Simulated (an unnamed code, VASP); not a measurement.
**One calculation of MgF2, two programs**

```
CELL_PARAMETERS angstrom
0.00000 2.39515 2.39515
2.39515 0.00000 2.39515
2.39515 2.39515 0.00000
ATOMIC_POSITIONS crystal
Mg 0.00000 0.00000 0.00000
F 0.25000 0.25000 0.25000
F 0.75000 0.75000 0.75000
```

Change from the starting cell: volume scaled by 0.88, LAPW.

Alike in both runs: task single point; functional PBE; k mesh 11 × 11 × 11; occupations fermi-dirac, width 0.08 eV; no spin polarisation.

```csv
,VASP,unnamed code
version,VASP 6.6.1,unnamed code
potentials or method,"VASP PAW PBE potentials, release 64 (Mg, F), cutoff 600 eV","all-electron LAPW, scalar-relativistic"
```

VASP gave:

```
gap on the k mesh at the Fermi level (eV) : 7.06
pressure (GPa)                            : 16.2
```

Question: Which values does the unnamed code return?

Answer: gap on the k mesh at the Fermi level (eV): 7.09; pressure (GPa): 17.6.

The unnamed code ran all-electron here, and VASP with PAW potentials.

How long it took:

- unnamed code: 7.2 s of wall time on 1 thread of an Intel Xeon Platinum 8488C (Sapphire Rapids), started by `dft run input.yaml --threads 1 --pin off --max-ram 3072MiB --backend cpu --events-out ev --progress --plain --runs-dir out`.

Each time is that of a single run on a host shared with other jobs, which can slow it. A time includes anything else that the run computed. The unnamed code was a development build.
